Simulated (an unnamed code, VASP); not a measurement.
**Ta: VASP beside the unnamed code**

```
Ta
1.0
    -1.62319    1.62319    1.62319
     1.62319   -1.62319    1.62319
     1.62319    1.62319   -1.62319
Ta
1
Direct
  0.00000 0.00000 0.00000
```

Alike in both runs: functional LDA; k mesh 8 × 8 × 8; occupations gaussian, width 0.1 eV; no spin polarisation.

The unnamed code relaxed the structure, and its values are those at the end. VASP's run is a single point on that final structure, the one shown.

|  | VASP | unnamed code |
| --- | --- | --- |
| version | VASP 6.6.1 | unnamed code |
| potentials or method | VASP PAW LDA potentials, release 64 (Ta_pv), cutoff 500 eV | scalar-relativistic, plane waves, PAW |
| valence electrons in the cell | 11 | 13 |

VASP gave:

| Property | Result |
| --- | --- |
| gap on the k mesh at the Fermi level (eV) | none |
| pressure (GPa) | 1.1 |

Q: Estimate the unnamed code's values.

A: gap on the k mesh at the Fermi level (eV): none; pressure (GPa): 0.1.

LDA's correlation is that of Perdew and Zunger in VASP and of Perdew and Wang (1992) in the unnamed code. A gap of «none» marks a metal or a gap that the smearing closes. VASP's potentials hold 11 valence electrons a cell and the unnamed code's 13, so a difference there can come from the potentials and not from the codes.

Neither program's run includes spin-orbit coupling.

Time and hardware:

- unnamed code: 2.6 s of wall time on 2 threads of an Arm Neoverse N1, started by `dft run input.yaml --threads 2 --pin off --max-ram 6144MiB --backend cpu --events-out ev --progress --plain --runs-dir out`.

Each time is that of a single run on a host shared with other jobs, which can slow it. The unnamed code's time covers its whole relaxation, of 5 steps. The unnamed code was a development build. These times show the scale of the cost.
